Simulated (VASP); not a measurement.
Input of a VASP 6.6.1 run:

File INCAR:

```
PREC = Accurate
ENCUT = 520
EDIFF = 1E-6
ISMEAR = 1
SIGMA = 0.1
LREAL = F
LASPH = T
NELM = 60
ALGO = Normal
ISIF = 2
LWAVE = F
LCHARG = F
GGA = PE
NBANDS = 48
```

KPOINTS

```
regular mesh
0
Gamma
  4 4 3
```

The input POSCAR:

```
Si8W3
1.0
    3.2292007300      3.2292007300      0.0000000000
   -3.2292007300      3.2292007300      0.0000000000
    0.0000000000      0.0000000000      7.8679106400
Si W
8 3
Direct
   -0.0006519998      0.0332074053      0.3417221976
    0.0037623279      0.4955000358      0.8337311470
    0.4991756587      0.0004746232      0.8303902795
    0.4702493099      0.5003748647      0.3415489052
    0.0004541390     -0.0329772846      0.6583695149
   -0.0039815582      0.5042031512      0.1662406222
    0.5006533486     -0.0011255137      0.1697371633
    0.5295308973      0.4990992411      0.6585486150
   -0.0000717511     -0.0002259086      0.0000336464
   -0.5000908080     -0.0002636194      0.5000593906
    0.4999010091      0.4997090694      0.0000343566
```

Potentials or basis: VASP PAW PBE potentials, release 64 (Si, W_sv).

The run is started by

```console
$ cat potpaw_PBE.64/Si/POTCAR potpaw_PBE.64/W_sv/POTCAR > POTCAR
$ mpirun -np 1 vasp_std > vasp.out
```

(1) Estimate the pressure.

(2) Estimate the band gap on the k mesh.

## Answers

(1) -3.1 GPa.

(2) zero (bands 37 and 38 overlap by 0.41 eV).

Caveat: spin-orbit coupling is left out, which moves the levels of the heavy elements.

The PBE single point behind this (11 atoms in its input) took 2.8 min on one MPI rank of AMD EPYC 7R13 (Zen 3). The host was shared with other jobs, which can slow a run.
